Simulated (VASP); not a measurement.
# LaTeCl in VASP: notebook

Runs on LaTeCl. Level: PBE+D3(BJ). Tasks: single point.

Program: VASP 6.6.1. These are calculated values, not measurements. Logs are shortened: lines on timing, memory, paths and dates and some standing lists are left out, and cuts for length are marked.

## Step 1: The cell of the first run

The cell holds a slab with vacuum, 3 atoms: a = 4.268 Å, b = 4.268 Å, c = 32.000 Å, α = 90.00°, β = 90.00°, γ = 120.00°.

## Step 2: Single point, PBE+D3(BJ)

Input file INCAR:

```
SYSTEM = LaTeCl
PREC = Accurate
ENCUT = 400
EDIFF = 1E-6
ISMEAR = 0
SIGMA = 0.02
LREAL = .False.
LASPH = .True.
NELM = 200
ALGO = Normal
ISIF = 2
LWAVE = .False.
LCHARG = .True.
LDIPOL = .True.
IDIPOL = 3
DIPOL = 0.5 0.5 0.500
GGA = PE
IVDW = 12
LELF = .True.
LVHAR = .True.
LVACPOTAV = .True.
NBANDS = 19
GGA_COMPAT = .False.
LMAXMIX = 6
NELMDL = -8
```

Input file KPOINTS:

```
Automatic mesh
0
Gamma
  9 9 1
  0 0 0
```

Input file POSCAR:

```
LaTeCl
1.0
    4.2682214414      0.0000000000      0.0000000000
   -2.1341107207      3.6963881972      0.0000000000
    0.0000000000      0.0000000000     32.0000000000
La Te Cl
1 1 1
Direct
    0.0000000000      0.0000000000      0.4987572664
    0.3333333333      0.6666666667      0.5577400471
    0.3333333333      0.6666666667      0.4435026864
```

Potentials or basis: VASP PAW PBE potentials, release 64 (La, Te, Cl).

On the command line:

```sh
> cat potpaw_PBE.64/La/POTCAR potpaw_PBE.64/Te/POTCAR potpaw_PBE.64/Cl/POTCAR > POTCAR
> mpirun -np 1 vasp_std > vasp.out
```

OUTCAR:

```text
SYSTEM = LaTeCl
   PREC = Accurate
   ENCUT = 400
   EDIFF = 1E-6
   ISMEAR = 0
   LREAL = .False.
   LASPH = .True.
   NELM = 200
   ISIF = 2
   GGA = PE
   IVDW = 12
   NELMDL = -8
 IVDW          = 12

 ion  position               nearest neighbor table
   1  0.000  0.000  0.499-   3 3.03   3 3.03   3 3.03   2 3.10   2 3.10   2 3.10
   2  0.333  0.667  0.558-   1 3.10   1 3.10   1 3.10
   3  0.333  0.667  0.444-   1 3.03   1 3.03   1 3.03

  LATTYP: Found a hexagonal cell.
 ALAT       =     4.2682214414
 C/A-ratio  =     7.4972679931

  Lattice vectors:

 A1 = (   4.2682214414,   0.0000000000,   0.0000000000)
 A2 = (  -2.1341107207,   3.6963881972,   0.0000000000)
 A3 = (   0.0000000000,   0.0000000000,  32.0000000000)

Analysis of symmetry for initial positions (statically):
=====================================================================
 Subroutine PRICEL returns:
 Original cell was already a primitive cell.

 Routine SETGRP: Setting up the symmetry group for a
 hexagonal supercell.

 Subroutine GETGRP returns: Found  6 space group operations
 (whereof  6 operations were pure point group operations)
 out of a pool of 24 trial point group operations.

The static configuration has the point symmetry C_3v.

Analysis of symmetry for dynamics (positions and initial velocities):
=====================================================================
 Subroutine PRICEL returns:
 Original cell was already a primitive cell.

 Routine SETGRP: Setting up the symmetry group for a
 hexagonal supercell.

 Subroutine GETGRP returns: Found  6 space group operations
 (whereof  6 operations were pure point group operations)
 out of a pool of 24 trial point group operations.

The dynamic configuration has the point symmetry C_3v.

 Subroutine INISYM returns: Found  6 space group operations
 (whereof  6 operations are pure point group operations),
 and found     1 'primitive' translations

----------------------------------------------------------------------------------------

                                     Primitive cell

  volume of cell :     504.8641

  direct lattice vectors                    reciprocal lattice vectors
     4.268221441  0.000000000  0.000000000     0.234289625  0.135267178  0.000000000
    -2.134110721  3.696388197  0.000000000     0.000000000  0.270534356  0.000000000
     0.000000000  0.000000000 32.000000000     0.000000000  0.000000000  0.031250000

  length of vectors
     4.268221441  4.268221441 32.000000000     0.270534356  0.270534356  0.031250000

  position of ions in fractional coordinates (direct lattice)
     0.000000000  0.000000000  0.498757266
     0.333333333  0.666666667  0.557740047
     0.333333333  0.666666667  0.443502686

  ion indices of the primitive-cell ions
   primitive index   ion index
                 1           1
                 2           2
                 3           3

----------------------------------------------------------------------------------------

 KPOINTS: Automatic mesh

Automatic generation of k-mesh.
 Grid dimensions read from file:
 generate k-points for:    9    9    1

 Generating k-lattice:

  Cartesian coordinates                     Fractional coordinates (reciprocal lattice)
     0.026032181  0.015029686  0.000000000     0.111111111 -0.000000000  0.000000000
     0.000000000  0.030059373  0.000000000     0.000000000  0.111111111  0.000000000
     0.000000000  0.000000000  0.031250000     0.000000000  0.000000000  1.000000000

  Length of vectors
     0.030059373  0.030059373  0.031250000

  Shift w.r.t. Gamma in fractional coordinates (k-lattice)
     0.000000000  0.000000000  0.000000000

 Subroutine IBZKPT returns following result:
 ===========================================

 Found     12 irreducible k-points:

 Following reciprocal coordinates:
            Coordinates               Weight
  0.000000  0.000000  0.000000      1.000000
  0.111111  0.000000  0.000000      6.000000
  0.222222  0.000000  0.000000      6.000000
  0.333333  0.000000  0.000000      6.000000
  0.444444  0.000000  0.000000      6.000000
  0.111111  0.111111  0.000000      6.000000
  0.222222  0.111111  0.000000     12.000000
  0.333333  0.111111  0.000000     12.000000
  0.444444  0.111111  0.000000      6.000000
  0.222222  0.222222  0.000000      6.000000
  0.333333  0.222222  0.000000     12.000000
  0.333333  0.333333  0.000000      2.000000
   k-points           NKPTS =     12   k-points in BZ     NKDIM =     12   number of bands    NBANDS=     19
   number of dos      NEDOS =    301   number of ions     NIONS =      3
   total plane-waves  NPLWV = 164640
   dimension x,y,z NGX =    28 NGY =   28 NGZ =  210
   dimension x,y,z NGXF=    56 NGYF=   56 NGZF=  420
   ions per type =               1   1   1
   NGX,Y,Z   is equivalent  to a cutoff of  10.91, 10.91, 10.91 a.u.
   NGXF,Y,Z  is equivalent  to a cutoff of  21.81, 21.81, 21.82 a.u.
 SYSTEM =  LaTeCl
   PREC   = accura    normal or accurate (medium, high low for compatibility)
   ISTART =      0    job   : 0-new  1-cont  2-samecut
   ICHARG =      2    charge: 1-file 2-atom 10-const
   ISPIN  =      1    spin polarized calculation?
   LNONCOLLINEAR =      F non collinear calculations
   LSORBIT =      F    spin-orbit coupling
   LASPH  =      T    aspherical Exc in radial PAW
   ENCUT  =  400.0 eV  29.40 Ry    5.42 a.u.   6.96  6.96 52.18*2*pi/ulx,y,z
   NELM   =    200;   NELMIN=  2; NELMDL= -8     # of ELM steps
   EDIFF  = 0.1E-05   stopping-criterion for ELM
   LREAL  =      F    real-space projection
   EDIFFG = 0.1E-04   stopping-criterion for IOM
   NSW    =      0    number of steps for IOM
   IBRION =     -1    ionic relax: 0-MD 1-quasi-New 2-CG
   NFREE  =      0    steps in history (QN), initial steepest desc. (CG)
   ISIF   =      2    stress and relaxation
   ISYM   =      2    0-nonsym 1-usesym 2-fastsym
   POTIM  = 0.5000    time-step for ionic-motion
   TEBEG  =    0.0;   TEEND  =   0.0 temperature during run
   PSTRESS=    0.0 pullay stress
   NELECT =      24.0000    total number of electrons
   NUPDOWN=      -1.0000    fix difference up-down
   EMIN   =  10.00;   EMAX   =-10.00  energy-range for DOS
   EFERMI =   0.00;   METHOD = LEGACY
   ISMEAR =     0;   SIGMA  =   0.02  broadening in eV -4-tet -1-fermi 0-gaus
   EFERMI_NEDOS =   21; number of points for ismear=-14 and -15
   IALGO  =     38    algorithm
   IMIX   =      4    mixing-type and parameters
     AMIX     =   0.40;   BMIX     =  1.00
     AMIX_MAG =   1.60;   BMIX_MAG =  1.00
  volume/ion in A,a.u.               =     168.29      1135.66
  Fermi-wavevector in a.u.,A,eV,Ry     =   0.593044  1.120691  4.785189  0.351701
  Thomas-Fermi vector in A             =   1.642092
   LORBIT       =      0    0 simple, 1 ext, 2 COOP (PROOUT), +10 PAW based schemes
   GGA     = PE    functional components
   LHFCALC =     F    Hartree Fock is set to
   AEXX    =    0.0000 exact exchange contribution
   IVDW    =    12    specifies the selected vdW correction
   LEPSILON=     F    determine dielectric tensor
   LRPA    =     F    only Hartree local field effects (RPA)
 non-spin polarized calculation
 Gauss-broadening in eV      SIGMA  =   0.02
  energy-cutoff  :      400.00
  volume of cell :      504.86
 maximum number of plane-waves:      9211
 NGX is ok and might be reduce to    28
   NGX = 13   NGY = 13   NGZ =105

 dipolmoment           0.000000      0.000000     -0.000028 electrons x Angstroem

 number of electron      24.0000001 magnetization

 dipolmoment           0.000000      0.000000      0.070175 electrons x Angstroem

 Free energy of the ion-electron system (eV)
  ---------------------------------------------------
  ext. energy  EPLUGINS =         0.00000000
  ---------------------------------------------------
  free energy    TOTEN  =       -14.86230516 eV

  energy without entropy =      -14.86230516  energy(sigma->0) =      -14.86230516

 E-fermi :  -3.7678     XC(G=0):  -2.0755

 val. band max:       -3.9127921365   @ k =   0.0000   0.0000   0.0000
 cond. band min:      -2.2304688605   @ k =   0.2222   0.2222   0.0000
 fundamental gap:      1.6823232760
 Fermi energy:        -3.7678004711

 k-point     1 :       0.0000    0.0000    0.0000
  band No.  band energies     occupation
      1     -36.0571      2.00000
      2     -20.1977      2.00000
      3     -19.6466      2.00000
      4     -19.6466      2.00000
      5     -18.6007      2.00000
      6     -12.9779      2.00000
[... 11 lines left out ...]
     18      -1.1281      0.00000
     19      -1.0742      0.00000

 k-point     2 :       0.1111    0.0000    0.0000
  band No.  band energies     occupation
      1     -36.0534      2.00000
      2     -20.1754      2.00000
      3     -19.7295      2.00000
      4     -19.6579      2.00000
      5     -18.5695      2.00000
      6     -12.9412      2.00000
[... 11 lines left out ...]
     18      -1.1334      0.00000
     19      -1.0737      0.00000

 k-point     3 :       0.2222    0.0000    0.0000
  band No.  band energies     occupation
      1     -36.0440      2.00000
      2     -20.1538      2.00000
      3     -19.8674      2.00000
      4     -19.6864      2.00000
      5     -18.5281      2.00000
      6     -12.8466      2.00000
[... 11 lines left out ...]
     18      -1.1432      0.00000
     19      -1.0583      0.00000

 k-point     4 :       0.3333    0.0000    0.0000
  band No.  band energies     occupation
      1     -36.0332      2.00000
      2     -20.2485      2.00000
      3     -19.8592      2.00000
      4     -19.7184      2.00000
      5     -18.5272      2.00000
      6     -12.7354      2.00000
[... 143 lines left out ...]
     18      -1.1603      0.00000
     19      -1.0913      0.00000

 k-point    11 :       0.3333    0.2222    0.0000
  band No.  band energies     occupation
      1     -36.0231      2.00000
      2     -20.3151      2.00000
      3     -19.8556      2.00000
      4     -19.7627      2.00000
      5     -18.5360      2.00000
      6     -12.6153      2.00000
[... 11 lines left out ...]
     18      -1.1592      0.00000
     19      -1.0914      0.00000

 k-point    12 :       0.3333    0.3333    0.0000
  band No.  band energies     occupation
      1     -36.0212      2.00000
      2     -20.3104      2.00000
      3     -19.9015      2.00000
      4     -19.7433      2.00000
      5     -18.5367      2.00000
      6     -12.5901      2.00000
[... 11 lines left out ...]
     18      -1.1567      0.00000
     19      -1.0822      0.00000

------------------------ aborting loop because EDIFF is reached ----------------------------------------

 Edisp (eV)   -0.62519

 E8    (eV) :    -0.3145

  FORCE on cell =-STRESS in cart. coord.  units (eV):
  Direction    XX          YY          ZZ          XY          YZ          ZX
  --------------------------------------------------------------------------------------
  -------------------------------------------------------------------------------------
  Total      -0.05615    -0.05615    -0.03133     0.00000     0.00000     0.00000
  in kB      -0.17820    -0.17820    -0.09942     0.00000     0.00000     0.00000
  external pressure =       -0.15 kB  Pullay stress =        0.00 kB

 VOLUME and BASIS-vectors are now :
 -----------------------------------------------------------------------------
  energy-cutoff  :      400.00
  volume of cell :      504.86
      direct lattice vectors                 reciprocal lattice vectors
     4.268221441  0.000000000  0.000000000     0.234289625  0.135267178  0.000000000
    -2.134110721  3.696388197  0.000000000     0.000000000  0.270534356  0.000000000
     0.000000000  0.000000000 32.000000000     0.000000000  0.000000000  0.031250000

 POSITION                                       TOTAL-FORCE (eV/Angst)
 -----------------------------------------------------------------------------------
      0.00000      0.00000     15.96023        -0.000000      0.000000     -0.000253
     -0.00000      2.46426     17.84768        -0.000000      0.000000     -0.001428
     -0.00000      2.46426     14.19209         0.000000      0.000000      0.001681
 -----------------------------------------------------------------------------------
    total drift:                                0.000000     -0.000000      0.002199

  FREE ENERGIE OF THE ION-ELECTRON SYSTEM (eV)
  ---------------------------------------------------
  free  energy   TOTEN  =       -15.4874937713 eV

  energy  without entropy=      -15.4874937713  energy(sigma->0) =      -15.48749377

 vacuum level on the upper side and lower side of the slab         2.455         1.650
```

Wall time 3.1 min (1 thread of Intel Xeon 8481C, shared host); peak memory 0.49 GiB.

What came out:

```
Free energy                : -15.4875 eV
Band gap on the k mesh     : 1.68 eV (least direct gap 1.81 eV)
Dispersion energy per atom : -0.208 eV
```

Levels at points of the mesh, in eV from the valence-band top:
```csv
k point,band 8,band 9,band 10,band 11,band 12,band 13,band 14,band 15,band 16,band 17
"(0.00, 0.00, 0.00)",-3.29,-3.29,-0.76,0.00,0.00,2.05,2.66,2.66,2.74,2.78
```

Caveat: spin-orbit coupling is left out, which moves the levels of the heavy elements.

## Step 3: Single point, PBE+D3(BJ) (biaxial strain -0.040, then relaxed in part)

Input file INCAR:

```
PREC = Accurate
ENCUT = 400
EDIFF = 1E-6
ISMEAR = 0
SIGMA = 0.02
LREAL = F
LASPH = T
NELM = 200
ALGO = Normal
ISIF = 2
LWAVE = F
LCHARG = T
LDIPOL = T
IDIPOL = 3
DIPOL = 0.5 0.5 0.500
GGA = PE
IVDW = 12
LELF = T
LVHAR = T
LVACPOTAV = T
NBANDS = 19
GGA_COMPAT = F
LMAXMIX = 6
NELMDL = -8
```

Input file KPOINTS:

```
regular mesh
0
Gamma
  9 9 1
```

Input file POSCAR:

```
LaTeCl
1.0
    4.0974925837      0.0000000000      0.0000000000
   -2.0487462919      3.5485326693      0.0000000000
    0.0000000000      0.0000000000     32.0000000000
La Te Cl
1 1 1
Direct
    0.0000000000      0.0000000000      0.4985035798
    0.3333333333      0.6666666667      0.5596179695
    0.3333333333      0.6666666667      0.4418784506
```

Potentials or basis: VASP PAW PBE potentials, release 64 (La, Te, Cl).

On the command line:

```sh
> cat potpaw_PBE.64/La/POTCAR potpaw_PBE.64/Te/POTCAR potpaw_PBE.64/Cl/POTCAR > POTCAR
> mpirun -np 1 vasp_std > vasp.out
```

It took 1.9 min on 1 thread of Intel Xeon 8481C, shared host; peak memory 0.47 GiB.

Results (log left out):

```
Free energy                : -15.4123 eV
Largest force              : 0.005 eV/Å
Band gap on the k mesh     : 1.33 eV (least direct gap 1.49 eV)
Dispersion energy per atom : -0.226 eV
```

Forces on the atoms (eV/Å):
```
La   0.000  0.000 -0.002
Te   0.000  0.000 -0.003
Cl   0.000  0.000  0.005
```

Levels at points of the mesh, in eV from the valence-band top:
```tsv
k point	band 8	band 9	band 10	band 11	band 12	band 13	band 14	band 15	band 16	band 17
(0.00, 0.00, 0.00)	-3.56	-3.56	-1.23	0.00	0.00	1.79	2.43	2.58	2.58	2.74
```

Caveat: the cell differs from its parent crystal (biaxial strain -0.040, then relaxed in part); spin-orbit coupling is left out, which moves the levels of the heavy elements.
